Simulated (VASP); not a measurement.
Crystal: ZnSnP2.

```
Zn P Sn
1.0
    -2.70240    2.70240    5.40481
     2.70240   -2.70240    5.40481
     2.70240    2.70240   -5.40481
Zn P Sn
2 4 2
Direct
  0.00000 0.00000 0.00000
  0.75000 0.25000 0.50000
  0.37500 0.37500 0.50000
  0.12500 0.62500 0.00000
  0.87500 0.87500 0.50000
  0.62500 0.12500 0.00000
  0.50000 0.50000 0.00000
  0.25000 0.75000 0.50000
```

- Program: VASP 6.6.1
- Task: relaxation of cell and atoms
- Functional: PBE
- Potentials or basis: VASP PAW PBE potentials, release 64 (Zn, P, Sn_d)
- Cutoff: 500 eV
- k mesh: 6 × 6 × 6
- Occupations: fermi-dirac, width 0.02 eV
- Spin: no spin polarisation

At the start: pressure 18.3 GPa; volume 19.74 Å³/atom.

Task: How do energy, volume and symmetry change on relaxing?

Result: Over 11 steps the energy falls by 227.7 meV/atom and the volume is 23.24 Å³/atom (+17.8 %); space group I-42d (No. 122, to 0.1 Å) before and after.

The path:
```
step  energy change (eV)  largest force (eV/Å)  pressure (GPa)  volume (Å³)
   1              0.0000                2.2459           18.27       157.88
   2             -1.1040                0.1672           -6.87       215.09
   3             -1.7639                0.4578           -0.71       189.33
   4             -1.7640                0.4808           -0.47       188.66
   5             -1.8007                0.2999           -0.15       187.12
   6             -1.8196                0.0444            0.35       185.03
   7             -1.8209                0.0133           -0.20       186.47
   8             -1.8212                0.0032           -0.03       186.05
   9             -1.8212                0.0021           -0.05       186.08
  10             -1.8215                0.0004           -0.03       186.01
  11             -1.8216                0.0031            0.00       185.93
```

Final structure:
```
Zn P Sn
1.0
    -2.85150    2.85150    5.71670
     2.85150   -2.85150    5.71670
     2.85150    2.85150   -5.71670
Zn P Sn
2 4 2
Direct
  0.00000 0.00000 0.00000
  0.75000 0.25000 0.50000
  0.37500 0.35317 0.47817
  0.10317 0.62500 0.97817
  0.87500 0.89683 0.52183
  0.64683 0.12500 0.02183
  0.50000 0.50000 0.00000
  0.25000 0.75000 0.50000
```

Caveat: the volume moved by over 15 % at a fixed basis, so the end points are rough.

Timing: a run of the PBE cell relaxation behind this (8 atoms in its input) took 13 min on one MPI rank of Intel Xeon 6975P-C (Granite Rapids). Command: `mpirun -np 1 vasp_std > vasp.out`. The host was shared with other jobs.
